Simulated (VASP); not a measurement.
# Th2S (P-3m1) in VASP: notebook

Runs on Th2S. Level: PBEsol. Tasks: single point, relaxation of shape and atoms at fixed volume.

Program: VASP 6.6.1. These are calculated values, not measurements. Logs are shortened: lines on timing, memory, paths and dates and some standing lists are left out, and cuts for length are marked.

### 1 The cell of the first run

The structure is trigonal, space group P-3m1 (No. 164). Conventional cell: a = 3.882 Å, b = 3.882 Å, c = 6.476 Å, α = 90.00°, β = 90.00°, γ = 120.00°. Th (site symmetry 3m) has 3 S at 2.82 Å and 9 Th at 3.78 to 3.88 Å within 3.9 Å. Within 3.7 Å of S (site symmetry -3m) lie 6 Th at 2.82 Å.

### 2 Single point, PBEsol

File INCAR:

```
SYSTEM = Th2S
PREC = Accurate
ENCUT = 520
EDIFF = 1E-6
ISMEAR = 0
SIGMA = 0.05
LREAL = .False.
LASPH = .True.
NELM = 100
ALGO = Normal
ISIF = 2
LWAVE = .False.
LCHARG = .False.
GGA = PS
NBANDS = 22
```

File KPOINTS:

```
regular mesh
0
Gamma
  10 10 6
  0 0 0
```

File POSCAR:

```
Th2S
1.0
    3.8816479006     -0.0000000001      0.0000000000
   -1.9408239503      3.3616056905      0.0000000000
    0.0000000000      0.0000000000      6.4761561461
Th S
2 1
Direct
    0.3333333333      0.6666666667      0.2647825043
    0.6666666667      0.3333333333      0.7352174957
    0.0000000000      0.0000000000      0.0000000000
```

Potentials or basis: VASP PAW PBE potentials, release 64 (Th, S).

Command:

```
$ cat potpaw_PBE.64/Th/POTCAR potpaw_PBE.64/S/POTCAR > POTCAR
$ mpirun -np 1 vasp_std > vasp.out
```

OUTCAR:

```text
SYSTEM = Th2S
   PREC = Accurate
   ENCUT = 520
   EDIFF = 1E-6
   ISMEAR = 0
   LREAL = .False.
   LASPH = .True.
   NELM = 100
   ISIF = 2
   GGA = PS

 ion  position               nearest neighbor table
   1  0.333  0.667  0.265-   3 2.82   3 2.82   3 2.82   2 3.78   2 3.78   2 3.78
   2  0.667  0.333  0.735-   3 2.82   3 2.82   3 2.82   1 3.78   1 3.78   1 3.78
   3  0.000  0.000  0.000-   1 2.82   2 2.82   2 2.82   1 2.82   2 2.82   1 2.82

  LATTYP: Found a hexagonal cell.
 ALAT       =     3.8816479006
 C/A-ratio  =     1.6684038099

  Lattice vectors:

 A1 = (   3.8816479006,  -0.0000000001,   0.0000000000)
 A2 = (  -1.9408239503,   3.3616056905,   0.0000000000)
 A3 = (   0.0000000000,   0.0000000000,   6.4761561461)

Analysis of symmetry for initial positions (statically):
=====================================================================
 Subroutine PRICEL returns:
 Original cell was already a primitive cell.

 Routine SETGRP: Setting up the symmetry group for a
 hexagonal supercell.

 Subroutine GETGRP returns: Found 12 space group operations
 (whereof 12 operations were pure point group operations)
 out of a pool of 24 trial point group operations.

The static configuration has the point symmetry D_3d.

Analysis of symmetry for dynamics (positions and initial velocities):
=====================================================================
 Subroutine PRICEL returns:
 Original cell was already a primitive cell.

 Routine SETGRP: Setting up the symmetry group for a
 hexagonal supercell.

 Subroutine GETGRP returns: Found 12 space group operations
 (whereof 12 operations were pure point group operations)
 out of a pool of 24 trial point group operations.

The dynamic configuration has the point symmetry D_3d.

 Subroutine INISYM returns: Found 12 space group operations
 (whereof 12 operations are pure point group operations),
 and found     1 'primitive' translations

----------------------------------------------------------------------------------------

                                     Primitive cell

  volume of cell :      84.5046

  direct lattice vectors                    reciprocal lattice vectors
     3.881647901 -0.000000000  0.000000000     0.257622542  0.148738444  0.000000000
    -1.940823950  3.361605690  0.000000000     0.000000000  0.297476888  0.000000000
     0.000000000  0.000000000  6.476156146     0.000000000  0.000000000  0.154412583

  length of vectors
     3.881647901  3.881647901  6.476156146     0.297476888  0.297476888  0.154412583

  position of ions in fractional coordinates (direct lattice)
     0.333333333  0.666666667  0.264782504
     0.666666667  0.333333333  0.735217496
     0.000000000  0.000000000  0.000000000

  ion indices of the primitive-cell ions
   primitive index   ion index
                 1           1
                 2           2
                 3           3

----------------------------------------------------------------------------------------

 KPOINTS: regular mesh

Automatic generation of k-mesh.
 Grid dimensions read from file:
 generate k-points for:   10   10    6

 Generating k-lattice:

  Cartesian coordinates                     Fractional coordinates (reciprocal lattice)
     0.025762254  0.014873844  0.000000000     0.100000000  0.000000000  0.000000000
     0.000000000  0.029747689  0.000000000     0.000000000  0.100000000  0.000000000
     0.000000000  0.000000000  0.025735431     0.000000000  0.000000000  0.166666667

  Length of vectors
     0.029747689  0.029747689  0.025735431

  Shift w.r.t. Gamma in fractional coordinates (k-lattice)
     0.000000000  0.000000000  0.000000000

 Subroutine IBZKPT returns following result:
 ===========================================

 Found     72 irreducible k-points:

 Following reciprocal coordinates:
            Coordinates               Weight
  0.000000  0.000000  0.000000      1.000000
  0.100000  0.000000  0.000000      6.000000
  0.200000  0.000000  0.000000      6.000000
  0.300000  0.000000  0.000000      6.000000
  0.400000  0.000000  0.000000      6.000000
  0.500000  0.000000  0.000000      3.000000
[... 16 lines left out ...]
  0.000000  0.400000  0.166667      6.000000
  0.500000  0.000000  0.166667      6.000000
 [... further k-points ...]
   k-points           NKPTS =     72   k-points in BZ     NKDIM =     72   number of bands    NBANDS=     22
   number of dos      NEDOS =    301   number of ions     NIONS =      3
   total plane-waves  NPLWV =  43200
   dimension x,y,z NGX =    30 NGY =   30 NGZ =   48
   dimension x,y,z NGXF=    60 NGYF=   60 NGZF=   96
   ions per type =               2   1
   NGX,Y,Z   is equivalent  to a cutoff of  12.85, 12.85, 12.32 a.u.
   NGXF,Y,Z  is equivalent  to a cutoff of  25.70, 25.70, 24.64 a.u.
 SYSTEM =  Th2S
   PREC   = accura    normal or accurate (medium, high low for compatibility)
   ISTART =      0    job   : 0-new  1-cont  2-samecut
   ICHARG =      2    charge: 1-file 2-atom 10-const
   ISPIN  =      1    spin polarized calculation?
   LNONCOLLINEAR =      F non collinear calculations
   LSORBIT =      F    spin-orbit coupling
   LASPH  =      T    aspherical Exc in radial PAW
   ENCUT  =  520.0 eV  38.22 Ry    6.18 a.u.   7.22  7.22 12.04*2*pi/ulx,y,z
   NELM   =    100;   NELMIN=  2; NELMDL= -5     # of ELM steps
   EDIFF  = 0.1E-05   stopping-criterion for ELM
   LREAL  =      F    real-space projection
   EDIFFG = 0.1E-04   stopping-criterion for IOM
   NSW    =      0    number of steps for IOM
   IBRION =     -1    ionic relax: 0-MD 1-quasi-New 2-CG
   NFREE  =      0    steps in history (QN), initial steepest desc. (CG)
   ISIF   =      2    stress and relaxation
   ISYM   =      2    0-nonsym 1-usesym 2-fastsym
   POTIM  = 0.5000    time-step for ionic-motion
   TEBEG  =    0.0;   TEEND  =   0.0 temperature during run
   PSTRESS=    0.0 pullay stress
   NELECT =      30.0000    total number of electrons
   NUPDOWN=      -1.0000    fix difference up-down
   EMIN   =  10.00;   EMAX   =-10.00  energy-range for DOS
[... 5 lines left out ...]
     AMIX     =   0.40;   BMIX     =  1.00
     AMIX_MAG =   1.60;   BMIX_MAG =  1.00
  volume/ion in A,a.u.               =      28.17       190.09
  Fermi-wavevector in a.u.,A,eV,Ry     =   1.159191  2.190554 18.282487  1.343725
  Thomas-Fermi vector in A             =   2.295786
   LORBIT       =      0    0 simple, 1 ext, 2 COOP (PROOUT), +10 PAW based schemes
   GGA     = PS    functional components
   LHFCALC =     F    Hartree Fock is set to
   AEXX    =    0.0000 exact exchange contribution
   IVDW    =     0    specifies the selected vdW correction
   LEPSILON=     F    determine dielectric tensor
   LRPA    =     F    only Hartree local field effects (RPA)
 non-spin polarized calculation
 Gauss-broadening in eV      SIGMA  =   0.05
  energy-cutoff  :      520.00
  volume of cell :       84.50
 maximum number of plane-waves:      2292
 NGX is ok and might be reduce to    30
   NGX = 15   NGY = 15   NGZ = 25

 number of electron      29.9999992 magnetization

 Free energy of the ion-electron system (eV)
  ---------------------------------------------------
  ext. energy  EPLUGINS =         0.00000000
  ---------------------------------------------------
  free energy    TOTEN  =       -23.58631629 eV

  energy without entropy =      -23.58183036  energy(sigma->0) =      -23.58407333

 E-fermi :   7.3836     XC(G=0): -10.7139

 val. band max:        7.3810725425   @ k =  -0.1000   0.3000   0.1667
 cond. band min:       7.3863837787   @ k =   0.0000   0.4000   0.3333
 fundamental gap:      0.0053112362
 Fermi energy:         7.3835917706

 k-point     1 :       0.0000    0.0000    0.0000
  band No.  band energies     occupation
      1     -32.4157      2.00000
      2     -32.3353      2.00000
      3     -11.5009      2.00000
      4      -9.9258      2.00000
      5      -9.9258      2.00000
      6      -9.8934      2.00000
[... 14 lines left out ...]
     21       8.6833      0.00000
     22       8.8280      0.00000

 k-point     2 :       0.1000    0.0000    0.0000
  band No.  band energies     occupation
      1     -32.4085      2.00000
      2     -32.3316      2.00000
      3     -11.4484      2.00000
      4     -10.0642      2.00000
      5      -9.9638      2.00000
      6      -9.9437      2.00000
[... 14 lines left out ...]
     21       8.9327      0.00000
     22       9.0688      0.00000

 k-point     3 :       0.2000    0.0000    0.0000
  band No.  band energies     occupation
      1     -32.3892      2.00000
      2     -32.3223      2.00000
      3     -11.3065      2.00000
      4     -10.3894      2.00000
      5     -10.2271      2.00000
      6     -10.0528      2.00000
[... 14 lines left out ...]
     21       9.2216      0.00000
     22       9.3204      0.00000

 k-point     4 :       0.3000    0.0000    0.0000
  band No.  band energies     occupation
      1     -32.3638      2.00000
      2     -32.3122      2.00000
      3     -11.1600      2.00000
      4     -10.6984      2.00000
      5     -10.5122      2.00000
      6     -10.1520      2.00000
[... 14 lines left out ...]
     21       9.2770      0.00000
     22       9.4128      0.00000

 k-point     5 :       0.4000    0.0000    0.0000
  band No.  band energies     occupation
      1     -32.3410      2.00000
      2     -32.3061      2.00000
      3     -11.2315      2.00000
      4     -10.7255      2.00000
      5     -10.6588      2.00000
      6     -10.2269      2.00000
[... 417 lines left out ...]
 k-point    22 :       0.4000    0.0000    0.1667
  band No.  band energies     occupation
      1     -32.3389      2.00000
      2     -32.3082      2.00000
      3     -11.1954      2.00000
      4     -10.8412      2.00000
      5     -10.6188      2.00000
      6     -10.2118      2.00000
[... 14 lines left out ...]
     21       9.2260      0.00000
     22       9.2544      0.00000

 k-point    23 :       0.0000    0.4000    0.1667
  band No.  band energies     occupation
      1     -32.3391      2.00000
      2     -32.3080      2.00000
      3     -11.3150      2.00000
      4     -10.7592      2.00000
      5     -10.5003      2.00000
      6     -10.2043      2.00000
[... 14 lines left out ...]
     21       9.2981      0.00000
     22       9.5199      0.00000

 k-point    24 :       0.5000    0.0000    0.1667
  band No.  band energies     occupation
      1     -32.3295      2.00000
      2     -32.3066      2.00000
      3     -11.3312      2.00000
      4     -10.8580      2.00000
      5     -10.4854      2.00000
      6     -10.2351      2.00000
[... 14 lines left out ...]
     21       9.2729      0.00000
     22       9.4457      0.00000

 [... further k-points ...]
[... 5 lines left out ...]
  --------------------------------------------------------------------------------------
  -------------------------------------------------------------------------------------
  Total       -0.1287563     -0.1287563     -0.2138385      0.0000000      0.0000000      0.0000000
  in kB       -2.4411740     -2.4411740     -4.0543044      0.0000000      0.0000000      0.0000000
  external PRESSURE =      -2.9788841 kB  Pullay stress =       0.0000000 kB

 VOLUME and BASIS-vectors are now :
 -----------------------------------------------------------------------------
  energy-cutoff  :      520.00
  volume of cell :       84.50
      direct lattice vectors                 reciprocal lattice vectors
     3.881647901 -0.000000000  0.000000000     0.257622542  0.148738444  0.000000000
    -1.940823950  3.361605690  0.000000000     0.000000000  0.297476888  0.000000000
     0.000000000  0.000000000  6.476156146     0.000000000  0.000000000  0.154412583

 POSITION                                       TOTAL-FORCE (eV/Angst)
 -----------------------------------------------------------------------------------
     -0.00000      2.24107      1.71477         0.000000     -0.000000      0.012402
      1.94082      1.12054      4.76138        -0.000000      0.000000     -0.012402
      0.00000      0.00000      0.00000         0.000000      0.000000      0.000000
 -----------------------------------------------------------------------------------
    total drift:                                0.000000     -0.000000     -0.000000

  FREE ENERGIE OF THE ION-ELECTRON SYSTEM (eV)
  ---------------------------------------------------
  free  energy   TOTEN  =       -23.5863162942 eV

  energy  without entropy=      -23.5818303609  energy(sigma->0) =      -23.58407333
```

Wall time 2.3 min (1 thread of Intel Xeon Platinum 8488C (Sapphire Rapids), shared host); peak memory 0.29 GiB.

Results:

| Property | Result |
| --- | --- |
| Free energy | -23.5863 eV |
| Pressure | -0.3 GPa |
| Largest force | 0.012 eV/Å |
| Band gap on the k mesh | zero (bands 15 and 16 overlap by 0.61 eV) |

Forces on the atoms (eV/Å):
```
Th   0.000  0.000  0.012
Th   0.000  0.000 -0.012
S    0.000  0.000  0.000
```

Stress tensor (GPa, compression positive):
```
-0.24  0.00  0.00
 0.00 -0.24  0.00
 0.00  0.00 -0.41
```

Caveat: the PAW data sets were made with another functional, which shifts forces and pressure a little; spin-orbit coupling is left out, which moves the levels of the heavy elements.

### 3 Relaxation of shape and atoms at fixed volume, PBEsol

File INCAR:

```
PREC = Accurate
ENCUT = 600
EDIFF = 1E-6
ISMEAR = 0
SIGMA = 0.05
LREAL = F
LASPH = T
NELM = 100
ALGO = Normal
ISIF = 4
LWAVE = F
LCHARG = F
GGA = PS
IBRION = 2
NSW = 60
EDIFFG = -0.01
```

File KPOINTS:

```
regular mesh
0
Gamma
  10 10 6
```

File POSCAR:

```
Th2S
1.0
    3.8807743509     -0.0000000001      0.0000000000
   -1.9403871754      3.3608491743      0.0000000000
    0.0000000000      0.0000000000      6.4790719978
Th S
2 1
Direct
    0.3333333333      0.6666666667      0.2644432743
    0.6666666667      0.3333333333      0.7355567257
    0.0000000000      0.0000000000      0.0000000000
```

Potentials or basis: VASP PAW PBE potentials, release 64 (Th, S).

Command:

```
$ cat potpaw_PBE.64/Th/POTCAR potpaw_PBE.64/S/POTCAR > POTCAR
$ mpirun -np 1 vasp_std > vasp.out
```

OUTCAR:

```text
PREC = Accurate
   ENCUT = 600
   EDIFF = 1E-6
   ISMEAR = 0
   LREAL = F
   LASPH = T
   NELM = 100
   ISIF = 4
   GGA = PS
   IBRION = 2
   NSW = 60
   EDIFFG = -0.01

 ion  position               nearest neighbor table
   1  0.333  0.667  0.264-   3 2.82   3 2.82   3 2.82   2 3.79   2 3.79   2 3.79
   2  0.667  0.333  0.736-   3 2.82   3 2.82   3 2.82   1 3.79   1 3.79   1 3.79
   3  0.000  0.000  0.000-   1 2.82   2 2.82   2 2.82   1 2.82   2 2.82   1 2.82

  LATTYP: Found a hexagonal cell.
 ALAT       =     3.8807743509
 C/A-ratio  =     1.6695307204

  Lattice vectors:

 A1 = (   3.8807743509,  -0.0000000001,   0.0000000000)
 A2 = (  -1.9403871754,   3.3608491743,   0.0000000000)
 A3 = (   0.0000000000,   0.0000000000,   6.4790719978)

Analysis of symmetry for initial positions (statically):
[... 253 lines left out ...]
 Free energy of the ion-electron system (eV)
  ---------------------------------------------------
  ext. energy  EPLUGINS =         0.00000000
  ---------------------------------------------------
  free energy    TOTEN  =       -23.58684190 eV

  energy without entropy =      -23.58244938  energy(sigma->0) =      -23.58464564

 E-fermi :   7.3834     XC(G=0): -10.7141

 val. band max:        7.3824985308   @ k =   0.0000   0.4000   0.3333
 cond. band min:       7.3841481438   @ k =  -0.1000   0.3000   0.1667
 fundamental gap:      0.0016496130
 Fermi energy:         7.3833554118

 k-point     1 :       0.0000    0.0000    0.0000
  band No.  band energies     occupation
      1     -32.4165      2.00000
      2     -32.3348      2.00000
      3     -11.5011      2.00000
      4      -9.9315      2.00000
      5      -9.9315      2.00000
      6      -9.8880      2.00000
[... 505 lines left out ...]
      6     -10.2393      2.00000
[... 11 lines left out ...]
     18       8.8634      0.00000
     19       9.0307      0.00000

 [... further k-points ...]
[... 5 lines left out ...]
  --------------------------------------------------------------------------------------
  -------------------------------------------------------------------------------------
  Total       -0.1510884     -0.1510884     -0.1484196      0.0000000     -0.0000000      0.0000000
  in kB       -2.8645830     -2.8645830     -2.8139843      0.0000000     -0.0000000      0.0000000
  external PRESSURE =      -2.8477168 kB  Pullay stress =       0.0000000 kB
[... 18 lines left out ...]
  FREE ENERGIE OF THE ION-ELECTRON SYSTEM (eV)
  ---------------------------------------------------
  free  energy   TOTEN  =       -23.5868419016 eV

  energy  without entropy=      -23.5824493758  energy(sigma->0) =      -23.58464564

 reached required accuracy - stopping structural energy minimisation
```

OSZICAR:

```text
N       E                     dE             d eps       ncg     rms          rms(c)
DAV:   1     0.337700029121E+03    0.33770E+03   -0.13566E+04  2736   0.162E+03
DAV:   2     0.187620113496E+02   -0.31894E+03   -0.31424E+03  3976   0.387E+02
DAV:   3    -0.225323886412E+02   -0.41294E+02   -0.40515E+02  4088   0.135E+02
[... 22 lines left out ...]
DAV:   1    -0.235870687731E+02   -0.28302E-03   -0.40661E-02  2780   0.156E+00    0.134E-01
DAV:   2    -0.235869157582E+02    0.15301E-03   -0.32682E-03  3339   0.492E-01    0.514E-02
DAV:   3    -0.235868433616E+02    0.72397E-04   -0.35871E-04  4114   0.126E-01    0.392E-02
DAV:   4    -0.235868428422E+02    0.51942E-06   -0.25472E-05  3856   0.325E-02    0.246E-02
DAV:   5    -0.235868419016E+02    0.94057E-06   -0.57544E-06  3706   0.168E-02
   3 F= -.23586842E+02 E0= -.23584646E+02  d E =-.236325E-03
```

CONTCAR:

```text
Th2S
   1.00000000000000
     3.8857423913821068   -0.0000000000999863   -0.0000000000000000
    -1.9428711956408664    3.3651516235644423    0.0000000000000000
    -0.0000000000000000   -0.0000000000000000    6.4625152053658574
  Th              S
     2     1
Direct
     0.3333333332999970    0.6666666667000030    0.2649691973047177
     0.6666666667000030    0.3333333332999970    0.7350308026952822
     0.0000000000000000    0.0000000000000000    0.0000000000000000

  0.00000000E+00  0.00000000E+00  0.00000000E+00
  0.00000000E+00  0.00000000E+00  0.00000000E+00
  0.00000000E+00  0.00000000E+00  0.00000000E+00
```

Wall time 3.3 min (1 thread of Intel Xeon Platinum 8488C (Sapphire Rapids), shared host); peak memory 0.34 GiB.

Results:

* Free energy: -23.5868 eV
* Energy gained by relaxing: 0.1 meV/atom
* Ionic steps: 3
* Pressure after relaxing: -0.3 GPa
* Band gap on the k mesh: zero (bands 15 and 16 overlap by 0.60 eV)

Forces in eV/Å, atoms in the order of the input:
```
Th   0.000  0.000 -0.003
Th   0.000  0.000  0.003
S    0.000  0.000  0.000
```

The path:
```tsv
step	energy change (eV)	largest force (eV/Å)	pressure (GPa)	volume (Å³)
1	0.0000	0.0332	-0.26	84.50
2	-0.0002	0.0166	-0.27	84.50
3	-0.0002	0.0026	-0.28	84.50
```

Final structure:
```
Th S
1.0
     3.88574    0.00000    0.00000
    -1.94287    3.36515    0.00000
     0.00000    0.00000    6.46252
Th S
2 1
Direct
  0.33333 0.66667 0.26497
  0.66667 0.33333 0.73503
  0.00000 0.00000 0.00000
```

Caveat: the PAW data sets were made with another functional, which shifts forces and pressure a little; spin-orbit coupling is left out, which moves the levels of the heavy elements.

(Continued in part 2 of 2.)
